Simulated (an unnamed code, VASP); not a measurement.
**Two plane-wave programs on Cu3Sn2**

```
Cu Sn
1.0
    -1.56670    1.56670    9.17137
     1.56670   -1.56670    9.17137
     1.56670    1.56670   -9.17137
Cu Sn
3 2
Direct
  0.06948 0.06948 0.00000
  0.50000 0.50000 0.00000
  0.93052 0.93052 0.00000
  0.66682 0.66682 0.00000
  0.33318 0.33318 0.00000
```

Alike in both runs: functional PBE; k mesh 16 × 16 × 16; occupations gaussian, width 0.1 eV; no spin polarisation.

The unnamed code relaxed the structure, and its values are those at the end. VASP's run is a single point on that final structure, the one shown.

|  | VASP | unnamed code |
| --- | --- | --- |
| version | VASP 6.6.1 | unnamed code |
| potentials or method | VASP PAW PBE potentials, release 64 (Cu, Sn_d) | scalar-relativistic, plane waves, PAW |
| plane-wave cutoff (eV) | 590 | 420 |
| valence electrons in the cell | 61 | 85 |

VASP gave:

```
gap on the k mesh at the Fermi level (eV) : none
pressure (GPa)                            : 0.1
rms of the force components (eV/Å)        : 0.008
```

Task: What did the unnamed code give for the same quantities?

Result: gap on the k mesh at the Fermi level (eV): none; pressure (GPa): 0.0; rms of the force components (eV/Å): 0.001.

A gap of «none» marks a metal or a gap that the smearing closes. VASP's potentials hold 61 valence electrons a cell and the unnamed code's 85, so a difference there can come from the potentials and not from the codes.

Run times:

|  | unnamed code | VASP |
| --- | --- | --- |
| wall time | 19 min | not given |
| run on | 1 thread | 8 cores (one MPI rank each) |
| processor | Intel Xeon at 2.5 GHz (Skylake/Cascade Lake) | Intel Xeon Platinum 8375C (Ice Lake) |
| launch command | `dft run input.yaml --threads 1 --pin off --max-ram 2560MiB --backend cpu --events-out ev --progress --plain --runs-dir out` | `mpirun -np 8 vasp_std > vasp.out` |

Each time is that of a single run on a shared host, so it is rough. The unnamed code's time covers its whole relaxation, of 6 steps. The unnamed code was a development build.
